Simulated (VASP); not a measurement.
A run of VASP 6.6.1 is set up as follows.

Contents of INCAR:

```
ALGO     = Normal         # electronic algorithm
EDIFF    = 1E-6           # SCF threshold, eV
ENCUT    = 600            # plane-wave cutoff, eV
GGA      = PS             # functional
GGA_COMPAT= False        
ISIF     = 2              # what is computed and relaxed
ISMEAR   = -1             # smearing method
LASPH    = True           # aspherical terms in the spheres
LCHARG   = False          # write CHGCAR
LREAL    = False          # projectors in reciprocal space
LWAVE    = False          # write WAVECAR
NBANDS   = 16             # bands
NELM     = 120            # most SCF steps
PREC     = Accurate       # precision mode
SIGMA    = 0.1            # smearing width, eV
```

The input KPOINTS:

```
k-points
0
Gamma
  16 16 5
```

POSCAR

```
C
1.0
    1.2280480000     -2.1270620000      0.0000000000
    1.2280480000      2.1270620000      0.0000000000
    0.0000000000      0.0000000000      7.1732680000
C
4
Direct
    0.0833790000      0.9166210000      0.7531380000
    0.5833790000      0.4166210000      0.2468620000
    0.9166210000      0.0833790000      0.2468620000
    0.4166210000      0.5833790000      0.7531380000
```

Potentials or basis: VASP PAW PBE potentials, release 64 (C).

Launch:

```console
$ cat potpaw_PBE.64/C/POTCAR > POTCAR
$ mpirun -np 1 vasp_std > vasp.out
```

Predict the pressure.

1.2 GPa.

Estimate the largest force.

0.019 eV/Å.

Forces on the atoms (eV/Å):
```
C    0.000  0.018 -0.005
C    0.000  0.018  0.005
C    0.000 -0.018  0.005
C    0.000 -0.018 -0.005
```

Caveat: this functional lacks dispersion, which binds layers or chains, so the pressure and a relaxed spacing across them are unreliable; the PAW data sets were made with another functional, which shifts forces and pressure a little.

Run time: the PBEsol single point behind this (4 atoms in its input) took 1.9 min (wall time) on one MPI rank of Intel Xeon 8259CL. The host was shared, so the time is rough.
